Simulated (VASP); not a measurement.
# Bi (Fm-3m) in VASP: further runs, part 2 of 2

VASP 6.6.1. The steps go on from the part before.

## Step 4: Electric field gradients, PBE

This run uses another cell than the first one, of 31.80 Å³/atom, 1.053 times its volume.

Input file INCAR:

```
  PREC = Accurate
  ENCUT = 520
  EDIFF = 1E-8
  ISMEAR = -1
  SIGMA = 0.05
  LREAL = F
  LASPH = T
  NELM = 80
  ALGO = Normal
  ISIF = 2
  LWAVE = F
  LCHARG = F
  GGA = PE
  LEFG = T
  NBANDS = 14
```

Input file KPOINTS:

```
regular mesh
0
Gamma
  16 16 16
```

Input file POSCAR:

```
Bi
1.0
    0.0000000000      2.5146497657      2.5146497657
    2.5146497657      0.0000000000      2.5146497657
    2.5146497657      2.5146497657      0.0000000000
Bi
1
Direct
    0.0000000000      0.0000000000      0.0000000000
```

Potentials or basis: VASP PAW PBE potentials, release 64 (Bi_d).

Started as:

```console
$ cat potpaw_PBE.64/Bi_d/POTCAR > POTCAR
$ mpirun -np 1 vasp_std > vasp.out
```

OUTCAR:

```text
PREC = Accurate
   ENCUT = 520
   EDIFF = 1E-8
   ISMEAR = -1
   LREAL = F
   LASPH = T
   NELM = 80
   ISIF = 2
   GGA = PE

 ion  position               nearest neighbor table
   1  0.000  0.000  0.000-

  LATTYP: Found a face centered cubic cell.
 ALAT       =     5.0292995314

  Lattice vectors:

 A1 = (   0.0000000000,   2.5146497657,   2.5146497657)
 A2 = (   2.5146497657,   0.0000000000,   2.5146497657)
 A3 = (   2.5146497657,   2.5146497657,   0.0000000000)

Analysis of symmetry for initial positions (statically):
=====================================================================
 Subroutine PRICEL returns:
 Original cell was already a primitive cell.

 Routine SETGRP: Setting up the symmetry group for a
 face centered cubic supercell.

 Subroutine GETGRP returns: Found 48 space group operations
 (whereof 48 operations were pure point group operations)
 out of a pool of 48 trial point group operations.

The static configuration has the point symmetry O_h .

Analysis of symmetry for dynamics (positions and initial velocities):
=====================================================================
 Subroutine PRICEL returns:
 Original cell was already a primitive cell.

 Routine SETGRP: Setting up the symmetry group for a
 face centered cubic supercell.

 Subroutine GETGRP returns: Found 48 space group operations
 (whereof 48 operations were pure point group operations)
 out of a pool of 48 trial point group operations.

The dynamic configuration has the point symmetry O_h .

 Subroutine INISYM returns: Found 48 space group operations
 (whereof 48 operations are pure point group operations),
[... 160 lines left out ...]
     11      16.8103      0.00000
     12      18.4260      0.00000
     13      18.4260      0.00000
     14      18.4260      0.00000
[... 377 lines left out ...]
      1     -15.3533      2.00000
      2     -15.3470      2.00000
      3     -15.3436      2.00000
      4     -15.2914      2.00000
      5     -15.2858      2.00000
      6      -5.5502      2.00000
      7      10.9140      0.00000
      8      11.8388      0.00000
      9      12.5549      0.00000
     10      16.2646      0.00000
     11      17.2148      0.00000
     12      18.5326      0.00000
     13      19.3497      0.00000
     14      20.1098      0.00000

 [... further k-points ...]

------------------------ aborting loop because EDIFF is reached ----------------------------------------

  FORCE on cell =-STRESS in cart. coord.  units (eV):
  Direction    XX          YY          ZZ          XY          YZ          ZX
  --------------------------------------------------------------------------------------
  -------------------------------------------------------------------------------------
  Total       -0.0141974     -0.0141974     -0.0141974     -0.0000000     -0.0000000      0.0000000
  in kB       -0.7152473     -0.7152473     -0.7152473     -0.0000000     -0.0000000      0.0000000
  external PRESSURE =      -0.7152473 kB  Pullay stress =       0.0000000 kB

 VOLUME and BASIS-vectors are now :
 -----------------------------------------------------------------------------
  energy-cutoff  :      520.00
  volume of cell :       31.80
      direct lattice vectors                 reciprocal lattice vectors
     0.000000000  2.514649766  2.514649766    -0.198834846  0.198834846  0.198834846
     2.514649766  0.000000000  2.514649766     0.198834846 -0.198834846  0.198834846
     2.514649766  2.514649766  0.000000000     0.198834846  0.198834846 -0.198834846

 POSITION                                       TOTAL-FORCE (eV/Angst)
 -----------------------------------------------------------------------------------
      0.00000      0.00000      0.00000         0.000000      0.000000      0.000000
 -----------------------------------------------------------------------------------
    total drift:                               -0.000000     -0.000000     -0.000000

  FREE ENERGIE OF THE ION-ELECTRON SYSTEM (eV)
  ---------------------------------------------------
  free  energy   TOTEN  =        -3.7059370676 eV

  energy  without entropy=       -3.6983002326  energy(sigma->0) =       -3.70211865

 Electric field gradients (V/A^2)
---------------------------------------------------------------------
 ion       V_xx      V_yy      V_zz      V_xy      V_xz      V_yz
---------------------------------------------------------------------
   1      -0.000     0.000     0.000     0.000     0.000     0.000
---------------------------------------------------------------------

 Electric field gradients after diagonalization (V/A^2)
 (convention: |V_zz| > |V_xx| > |V_yy|)
----------------------------------------------------------------------
 ion       V_xx      V_yy      V_zz     asymmetry (V_yy - V_xx)/ V_zz
----------------------------------------------------------------------
   1      -0.000    -0.000     0.001       0.000
----------------------------------------------------------------------

           NMR quadrupolar parameters

 Cq : quadrupolar parameter    Cq=e*Q*V_zz/h
 eta: asymmetry parameters     (V_yy - V_xx)/ V_zz
 Q  : nuclear electric quadrupole moment in mb (millibarn)
----------------------------------------------------------------------
 ion       Cq(MHz)       eta       Q (mb)
----------------------------------------------------------------------
   1       0.000       0.000       1.000
----------------------------------------------------------------------
```

OSZICAR:

```text
N       E                     dE             d eps       ncg     rms          rms(c)
DAV:   1     0.114875631889E+03    0.11488E+03   -0.76444E+03  4104   0.123E+03
DAV:   2     0.294458095307E+01   -0.11193E+03   -0.10854E+03  4324   0.338E+02
DAV:   3    -0.355143217484E+01   -0.64960E+01   -0.64710E+01  5098   0.791E+01
DAV:   4    -0.370279913256E+01   -0.15137E+00   -0.15133E+00  5064   0.130E+01
DAV:   5    -0.370964387187E+01   -0.68447E-02   -0.68446E-02  5898   0.252E+00    0.444E-01
DAV:   6    -0.370621338731E+01    0.34305E-02   -0.78769E-03  5442   0.118E+00    0.273E-01
DAV:   7    -0.370587569749E+01    0.33769E-03   -0.52077E-03  5410   0.957E-01    0.818E-02
DAV:   8    -0.370593645284E+01   -0.60755E-04   -0.54217E-04  5282   0.344E-01    0.110E-02
DAV:   9    -0.370593677496E+01   -0.32212E-06   -0.12725E-05  5768   0.492E-02    0.479E-03
DAV:  10    -0.370593698867E+01   -0.21371E-06   -0.15304E-06  5128   0.120E-02    0.638E-04
DAV:  11    -0.370593706549E+01   -0.76821E-07   -0.10922E-07  5440   0.442E-03    0.136E-04
DAV:  12    -0.370593706764E+01   -0.21480E-08   -0.59813E-09  3716   0.112E-03
   1 F= -.37059371E+01 E0= -.37021187E+01  d E =-.763683E-02
```

stdout:

```text
POSCAR found type information on POSCAR Bi
 POSCAR found :  1 types and       1 ions
 scaLAPACK will be used
 LDA part: xc-table for (Slater+PW92), standard interpolation
 POSCAR, INCAR and KPOINTS ok, starting setup
 FFT: planning ... GRIDC
 FFT: planning ... GRID_SOFT
 FFT: planning ... GRID
 WAVECAR not read
 entering main loop
ion   1
```

Wall time 24 s (1 thread of Intel Xeon 6975P-C (Granite Rapids), shared host); peak memory 0.19 GiB.

What came out:

| Item | Value |
| --- | --- |
| Free energy | -3.7059 eV |
| Pressure | -0.1 GPa |

Levels at points of the mesh, in eV from the Fermi level:
| k point | band 5 | band 6 | band 7 | band 8 | band 9 | band 10 |
| --- | --- | --- | --- | --- | --- | --- |
| (0.00, 0.00, 0.00) | -23.06 | -13.49 | 4.77 | 4.77 | 4.77 | 8.56 |
| (0.50, 0.00, 0.00) | -22.99 | -10.75 | -5.20 | 3.24 | 3.24 | 7.19 |
| (0.50, 0.50, 0.00) | -22.97 | -9.69 | -4.41 | 0.32 | 0.32 | 4.00 |

Caveat: without QUAD_EFG the Cq values of the log hold for a quadrupole moment of 1 mb, not for the nuclei; spin-orbit coupling is left out, which moves the levels of the heavy elements.

## Step 5: Overview

```csv
cell,gap on the mesh (eV),pressure (GPa)
"a = 3.496 Å, angles 60.0°, 1 atom",none,2.9
"a = 3.526 Å, angles 60.0°, 1 atom",none,1.3
"a = 3.556 Å, angles 60.0°, 1 atom",none,-0.1
```

Alike in all rows: task electric field gradients; level PBE; potentials or basis VASP PAW PBE potentials, release 64 (Bi_d); no spin polarisation; k mesh 16 × 16 × 16; cutoff (eV) 520; smearing fermi-dirac 0.05 eV.

Caveats: spin-orbit coupling is left out, which moves the levels of the heavy elements.

Absolute energies hang on the potentials; compare differences alone.
